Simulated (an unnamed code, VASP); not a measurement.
## One calculation of CO, two programs

Contents of INCAR:

```
SYSTEM = CO
  PREC = Accurate
  ENCUT = 600
  EDIFF = 1E-7
  ISMEAR = 0
  SIGMA = 0.02
  LREAL = .FALSE.
  LASPH = .TRUE.
  NELM = 120
  ALGO = Normal
  ISIF = 3
  LWAVE = .FALSE.
  LCHARG = .FALSE.
  GGA = PE
  IBRION = 2
  NSW = 100
  EDIFFG = -0.01
  GGA_COMPAT = .FALSE.
  NELMIN = 4
```

The input KPOINTS:

```
Automatic mesh
0
G
  6 6 4
  0 0 0
```

The input POSCAR:

```
CO
1.0
    4.4690997600      0.0000000000      0.0000000000
   -2.2345498800      3.8703539242      0.0000000000
    0.0000000000      0.0000000000      7.7641299121
C O
2 2
Direct
    0.3333333333      0.6666666667      0.1179608376
    0.6666666667      0.3333333333      0.6179608376
    0.3333333333      0.6666666667      0.2641391624
    0.6666666667      0.3333333333      0.7641391624
```

Input for the unnamed code:

```yaml
crystal:
  lattice:
    - [4.46909976, 0.0, 0.0]
    - [-2.23454988, 3.8703539242, 0.0]
    - [0.0, 0.0, 7.7641299121]
  atoms:
    - { symbol: C, position: [0.3333333333, 0.6666666667, 0.1179608376] }
    - { symbol: C, position: [0.6666666667, 0.3333333333, 0.6179608376] }
    - { symbol: O, position: [0.3333333333, 0.6666666667, 0.2641391624] }
    - { symbol: O, position: [0.6666666667, 0.3333333333, 0.7641391624] }
basis:
  ecutwfc: 420
kpoints:
  mp_grid: { grid: [6, 6, 4] }
hamiltonian:
  xc: pbe
scf:
  occupations: { method: gaussian, width: 0.02 }
output:
  forces: true
  stress: true
  eigenvalues: true
relax:
  adjacent_minimum: "off"
  f_tol: 0.01
  max_steps: 80
  cell: { stress_tol: 0.05 }
```

Alike in both runs: task relaxation of cell and atoms; functional PBE; k mesh 6 × 6 × 4; occupations gaussian, width 0.02 eV; no spin polarisation.

|  | VASP | unnamed code |
| --- | --- | --- |
| version | VASP 6.6.1 | unnamed code |
| potentials or method | VASP PAW PBE potentials, release 64 (C, O) | scalar-relativistic, plane waves, PAW |
| plane-wave cutoff (eV) | 600 | 420 |
| valence electrons in the cell | 20 | 20 |

The unnamed code gave:

- gap on the k mesh at the Fermi level, each at its own relaxed structure (eV): 6.33
- relaxed volume (Å³/atom): 33.57
- relaxed length of the cell vector where the two differ most in proportion (Å): 7.764

**Question.** Which values does VASP return?

**Answer.** gap on the k mesh at the Fermi level, each at its own relaxed structure (eV): 6.10; relaxed volume (Å³/atom): 28.68; relaxed length of the cell vector where the two differ most in proportion (Å): 7.296.

One of these differences is far larger than is usual between the two programs; its cause wasn't traced.

Noted on VASP's run: the standard files for N, O and F lose accuracy on very short bonds.

Cost of the runs:

|  | unnamed code | VASP |
| --- | --- | --- |
| wall time | 10 s | not given |
| run on | 1 thread | 1 core |
| processor | Arm Neoverse V1 | Intel Xeon Platinum 8488C (Sapphire Rapids) |
| launch command | `dft run input.yaml --threads 1 --pin off --max-ram 2560MiB --backend cpu --events-out ev --progress --plain --runs-dir out` | `mpirun -np 1 vasp_std > vasp.out` |

Each time is that of a single run on a host shared with other jobs, which can slow it. The unnamed code's time covers its whole relaxation, of 2 steps. The unnamed code was a development build.
